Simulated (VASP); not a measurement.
Crystal: Yb.

```
Yb
1.0
     0.00000    2.74310    2.74310
     2.74310    0.00000    2.74310
     2.74310    2.74310    0.00000
Yb
1
Direct
  0.00000 0.00000 0.00000
```

Base run:

```yaml
Program: VASP 6.6.1
Functional: PBE
Potentials_or_basis: VASP PAW PBE potentials, release 64 (Yb)
Cutoff: 600 eV
k_mesh: 11 × 11 × 11
Occupations: fermi-dirac, width 0.05 eV
Spin: no spin polarisation
```

Its results: pressure -1.6 GPa.

Problem. The run is repeated on the same cell with these changes: occupations from fermi-dirac, width 0.05 eV to fermi-dirac, width 0.3 eV. What comes out?

Solution. Pressure -8.3 GPa.

Caveats: the cell stands under tension (at least some runs); so wide a smearing shifts energies and pressures (at least some runs).

Cost: of two timed runs behind this (PBE single point), the shorter took 51 s of wall time and the longer 65 s, on one MPI rank of Intel Xeon 8481C. The hosts were shared with other jobs, which can slow a run.
